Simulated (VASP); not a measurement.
# Cr2O3 (Pn-3m) in VASP: further runs, part 2 of 2

VASP 6.6.1.

**6. Single point, PBE**

This run uses another cell than the first one, of 9.08 Å³/atom.

File INCAR:

```
SYSTEM = Cr2O3
PREC     = Accurate       ! precision mode
ENCUT    = 600            ! plane-wave cutoff, eV
EDIFF    = 1E-6           ! SCF threshold, eV
ISMEAR   = -1             ! smearing method
SIGMA    = 0.06122561905347299 ! smearing width, eV
LREAL    = .FALSE.        ! projectors in reciprocal space
LASPH    = .TRUE.         ! aspherical terms in the spheres
NELM     = 120            ! most SCF steps
ALGO     = Normal         ! electronic algorithm
ISIF     = 2              ! what is computed and relaxed
LWAVE    = .FALSE.        ! write WAVECAR
LCHARG   = .FALSE.        ! write CHGCAR
GGA      = PE             ! functional
NBANDS   = 53             ! bands
GGA_COMPAT= .FALSE.      
KPAR     = 4
```

File KPOINTS:

```
regular mesh
0
G
  24 24 24
  0 0 0
```

File POSCAR:

```
Cr2O3
1.0
    4.4938948779      0.0000000000      0.0000000000
    0.0000000000      4.4938948779      0.0000000000
    0.0000000000      0.0000000000      4.4938948779
Cr O
4 6
Direct
    0.2500000000      0.2500000000      0.2500000000
    0.7500000000      0.7500000000      0.2500000000
    0.7500000000      0.2500000000      0.7500000000
    0.2500000000      0.7500000000      0.7500000000
    0.5000000000      0.0000000000      0.0000000000
    0.0000000000      0.5000000000      0.0000000000
    0.0000000000      0.0000000000      0.5000000000
    0.5000000000      0.5000000000      0.0000000000
    0.5000000000      0.0000000000      0.5000000000
    0.0000000000      0.5000000000      0.5000000000
```

Potentials or basis: VASP PAW PBE potentials, release 64 (Cr_pv, O).

The run is started by

```bash
$ cat potpaw_PBE.64/Cr_pv/POTCAR potpaw_PBE.64/O/POTCAR > POTCAR
$ mpirun -np 4 vasp_std > vasp.out
```

OUTCAR:

```text
SYSTEM = Cr2O3
   PREC = Accurate
   ENCUT = 600
   EDIFF = 1E-6
   ISMEAR = -1
   LREAL = .FALSE.
   LASPH = .TRUE.
   NELM = 120
   ISIF = 2
   GGA = PE

 ion  position               nearest neighbor table
   1  0.250  0.250  0.250-   5 1.95   6 1.95   7 1.95   8 1.95   9 1.95  10 1.95
   2  0.750  0.750  0.250-   5 1.95   6 1.95   7 1.95   8 1.95   9 1.95  10 1.95
   3  0.750  0.250  0.750-   5 1.95   6 1.95   7 1.95   8 1.95   9 1.95  10 1.95
   4  0.250  0.750  0.750-   5 1.95   6 1.95   7 1.95   8 1.95   9 1.95  10 1.95
   5  0.500  0.000  0.000-   1 1.95   2 1.95   3 1.95   4 1.95
   6  0.000  0.500  0.000-   1 1.95   2 1.95   3 1.95   4 1.95
   7  0.000  0.000  0.500-   1 1.95   2 1.95   3 1.95   4 1.95
   8  0.500  0.500  0.000-   1 1.95   2 1.95   3 1.95   4 1.95
   9  0.500  0.000  0.500-   1 1.95   2 1.95   3 1.95   4 1.95
  10  0.000  0.500  0.500-   1 1.95   2 1.95   3 1.95   4 1.95

  LATTYP: Found a simple cubic cell.
 ALAT       =     4.4938948779

  Lattice vectors:

 A1 = (   4.4938948779,   0.0000000000,   0.0000000000)
 A2 = (   0.0000000000,   4.4938948779,   0.0000000000)
 A3 = (   0.0000000000,   0.0000000000,   4.4938948779)

Analysis of symmetry for initial positions (statically):
=====================================================================
 Subroutine PRICEL returns:
 Original cell was already a primitive cell.

 Routine SETGRP: Setting up the symmetry group for a
 simple cubic supercell.

 Subroutine GETGRP returns: Found 48 space group operations
 (whereof 24 operations were pure point group operations)
 out of a pool of 48 trial point group operations.

The static configuration has the point symmetry T_d .
 The point group associated with its full space group is O_h .

Analysis of symmetry for dynamics (positions and initial velocities):
=====================================================================
 Subroutine PRICEL returns:
 Original cell was already a primitive cell.

 Routine SETGRP: Setting up the symmetry group for a
 simple cubic supercell.

 Subroutine GETGRP returns: Found 48 space group operations
 (whereof 24 operations were pure point group operations)
 out of a pool of 48 trial point group operations.

The dynamic configuration has the point symmetry T_d .
 The point group associated with its full space group is O_h .

 Subroutine INISYM returns: Found 48 space group operations
 (whereof 24 operations are pure point group operations),
 and found     1 'primitive' translations

----------------------------------------------------------------------------------------

                                     Primitive cell

  volume of cell :      90.7546

  direct lattice vectors                    reciprocal lattice vectors
     4.493894878  0.000000000  0.000000000     0.222524119  0.000000000  0.000000000
     0.000000000  4.493894878  0.000000000     0.000000000  0.222524119  0.000000000
     0.000000000  0.000000000  4.493894878     0.000000000  0.000000000  0.222524119

  length of vectors
     4.493894878  4.493894878  4.493894878     0.222524119  0.222524119  0.222524119

  position of ions in fractional coordinates (direct lattice)
     0.250000000  0.250000000  0.250000000
[... 51 lines left out ...]
  0.000000  0.000000  0.000000      1.000000
  0.041667  0.000000  0.000000      6.000000
  0.083333  0.000000  0.000000      6.000000
  0.125000  0.000000  0.000000      6.000000
  0.166667  0.000000  0.000000      6.000000
  0.208333  0.000000  0.000000      6.000000
[... 16 lines left out ...]
  0.416667  0.041667  0.000000     24.000000
  0.458333  0.041667  0.000000     24.000000
 [... further k-points ...]
   k-points           NKPTS =    455   k-points in BZ     NKDIM =    455   number of bands    NBANDS=     53
   number of dos      NEDOS =    301   number of ions     NIONS =     10
   total plane-waves  NPLWV =  46656
   dimension x,y,z NGX =    36 NGY =   36 NGZ =   36
   dimension x,y,z NGXF=    72 NGYF=   72 NGZF=   72
   ions per type =               4   6
   NGX,Y,Z   is equivalent  to a cutoff of  13.32, 13.32, 13.32 a.u.
   NGXF,Y,Z  is equivalent  to a cutoff of  26.64, 26.64, 26.64 a.u.
 SYSTEM =  Cr2O3
   PREC   = accura    normal or accurate (medium, high low for compatibility)
   ISTART =      0    job   : 0-new  1-cont  2-samecut
   ICHARG =      2    charge: 1-file 2-atom 10-const
   ISPIN  =      1    spin polarized calculation?
   LNONCOLLINEAR =      F non collinear calculations
   LSORBIT =      F    spin-orbit coupling
   LASPH  =      T    aspherical Exc in radial PAW
   ENCUT  =  600.0 eV  44.10 Ry    6.64 a.u.   8.98  8.98  8.98*2*pi/ulx,y,z
   NELM   =    120;   NELMIN=  2; NELMDL= -5     # of ELM steps
   EDIFF  = 0.1E-05   stopping-criterion for ELM
   LREAL  =      F    real-space projection
   EDIFFG = 0.1E-04   stopping-criterion for IOM
   NSW    =      0    number of steps for IOM
   IBRION =     -1    ionic relax: 0-MD 1-quasi-New 2-CG
   NFREE  =      0    steps in history (QN), initial steepest desc. (CG)
   ISIF   =      2    stress and relaxation
   ISYM   =      2    0-nonsym 1-usesym 2-fastsym
   POTIM  = 0.5000    time-step for ionic-motion
   TEBEG  =    0.0;   TEEND  =   0.0 temperature during run
   PSTRESS=    0.0 pullay stress
   NELECT =      84.0000    total number of electrons
   NUPDOWN=      -1.0000    fix difference up-down
   EMIN   =  10.00;   EMAX   =-10.00  energy-range for DOS
   EFERMI =   0.00;   METHOD = LEGACY
   ISMEAR =    -1;   SIGMA  =   0.06  broadening in eV -4-tet -1-fermi 0-gaus
   EFERMI_NEDOS =   21; number of points for ismear=-14 and -15
   IALGO  =     38    algorithm
   IMIX   =      4    mixing-type and parameters
     AMIX     =   0.40;   BMIX     =  1.00
     AMIX_MAG =   1.60;   BMIX_MAG =  1.00
  volume/ion in A,a.u.               =       9.08        61.24
  Fermi-wavevector in a.u.,A,eV,Ry     =   1.595432  3.014930 34.632322  2.545404
  Thomas-Fermi vector in A             =   2.693352
   LORBIT       =      0    0 simple, 1 ext, 2 COOP (PROOUT), +10 PAW based schemes
   GGA     = PE    functional components
   LHFCALC =     F    Hartree Fock is set to
   AEXX    =    0.0000 exact exchange contribution
   IVDW    =     0    specifies the selected vdW correction
   LEPSILON=     F    determine dielectric tensor
   LRPA    =     F    only Hartree local field effects (RPA)
 non-spin polarized calculation
  energy-cutoff  :      600.00
  volume of cell :       90.75
 maximum number of plane-waves:      3068
 NGX is ok and might be reduce to    36
   NGX = 17   NGY = 17   NGZ = 17

 number of electron      84.0000005 magnetization

 Free energy of the ion-electron system (eV)
  ---------------------------------------------------
  ext. energy  EPLUGINS =         0.00000000
  ---------------------------------------------------
  free energy    TOTEN  =       -78.82336612 eV

  energy without entropy =      -78.51829142  energy(sigma->0) =      -78.67082877

 E-fermi :   8.3252     XC(G=0): -12.5660

 val. band max:        8.3252059715   @ k =   0.3750   0.1250   0.0833
 cond. band min:       8.3255798442   @ k =   0.3333   0.3333   0.1250
 fundamental gap:      0.0003738727
 Fermi energy:         8.3252487029

 k-point     1 :       0.0000    0.0000    0.0000
  band No.  band energies     occupation
      1     -35.5757      2.00000
      2     -35.5757      2.00000
      3     -35.4614      2.00000
      4     -35.4614      2.00000
      5     -35.4614      2.00000
      6     -35.4256      2.00000
[... 1333 lines left out ...]
     52      11.3217      0.00000
     53      11.3666      0.00000

 [... further k-points ...]
[... 5 lines left out ...]
  --------------------------------------------------------------------------------------
  -------------------------------------------------------------------------------------
  Total        9.6599634      9.6599634      9.6599634      0.0000000      0.0000000      0.0000000
  in kB      170.5364957    170.5364957    170.5364957      0.0000000      0.0000000      0.0000000
  external PRESSURE =     170.5364957 kB  Pullay stress =       0.0000000 kB

 VOLUME and BASIS-vectors are now :
 -----------------------------------------------------------------------------
  energy-cutoff  :      600.00
  volume of cell :       90.75
      direct lattice vectors                 reciprocal lattice vectors
     4.493894878  0.000000000  0.000000000     0.222524119  0.000000000  0.000000000
     0.000000000  4.493894878  0.000000000     0.000000000  0.222524119  0.000000000
     0.000000000  0.000000000  4.493894878     0.000000000  0.000000000  0.222524119

 POSITION                                       TOTAL-FORCE (eV/Angst)
 -----------------------------------------------------------------------------------
      1.12347      1.12347      1.12347         0.000000     -0.000000      0.000000
      3.37042      3.37042      1.12347        -0.000000      0.000000     -0.000000
      3.37042      1.12347      3.37042         0.000000      0.000000      0.000000
      1.12347      3.37042      3.37042        -0.000000     -0.000000      0.000000
      2.24695      0.00000      0.00000        -0.000000     -0.000000      0.000000
      0.00000      2.24695      0.00000        -0.000000     -0.000000      0.000000
      0.00000      0.00000      2.24695        -0.000000     -0.000000     -0.000000
      2.24695      2.24695      0.00000        -0.000000     -0.000000     -0.000000
      2.24695      0.00000      2.24695         0.000000     -0.000000     -0.000000
      0.00000      2.24695      2.24695         0.000000     -0.000000     -0.000000
 -----------------------------------------------------------------------------------
    total drift:                               -0.000000      0.000000     -0.000000

  FREE ENERGIE OF THE ION-ELECTRON SYSTEM (eV)
  ---------------------------------------------------
  free  energy   TOTEN  =       -78.8233661245 eV

  energy  without entropy=      -78.5182914162  energy(sigma->0) =      -78.67082877
```

Run time: 11 min. Hardware: 4 MPI ranks of Intel Xeon Platinum 8259CL at 2.50GHz (Skylake/Cascade Lake), shared host; peak memory 1.7 GiB.

Results:

* Free energy: -78.8234 eV
* Pressure: 17.1 GPa
* Band gap on the k mesh: zero (bands 42 and 43 overlap by 0.21 eV)

Levels at points of the mesh, in eV from the Fermi level:
```
           k point  band 39  band 40  band 41  band 42  band 43  band 44  band 45  band 46
(0.00, 0.00, 0.00)    -0.57    -0.57    -0.51    -0.51     0.14     0.14     0.14     1.05
(0.50, 0.00, 0.00)    -0.19    -0.19    -0.04    -0.04     0.04     0.04     0.53     0.53
(0.50, 0.50, 0.00)    -0.30    -0.30    -0.25    -0.25     0.09     0.09     0.53     0.53
(0.50, 0.50, 0.50)    -0.39    -0.39    -0.25    -0.25    -0.16    -0.16    -0.16     0.66
```

Caveat: the cell stands under pressure; the run has no spin polarisation; semilocal functionals often make such compounds metallic where correlation or magnetic order opens a gap, which also shifts bond lengths. Spin polarisation is off, so any magnetic state and its effect on volume and gap are missing.

**7. Overview**

```tsv
cell	gap on the mesh (eV)	pressure (GPa)
a = 4.588 Å, 10 atoms	none	0.5
a = 4.648 Å, 10 atoms	none	-8.0
a = 4.618 Å, 10 atoms	none	-4.0
a = 4.678 Å, 10 atoms	none	-11.6
a = 4.494 Å, 10 atoms	none	17.1
```

Alike in all rows: task single point; level PBE; potentials or basis VASP PAW PBE potentials, release 64 (Cr_pv, O); no spin polarisation; k mesh 24 × 24 × 24; cutoff (eV) 600; smearing fermi-dirac 0.0612256 eV.

Caveats: the run has no spin polarisation; semilocal functionals often make such compounds metallic where correlation or magnetic order opens a gap, which also shifts bond lengths; the cell stands under tension (at least some runs); the cell stands under pressure (at least some runs).

Total energies depend on the potentials used, so only differences within one code and one set of settings carry meaning.
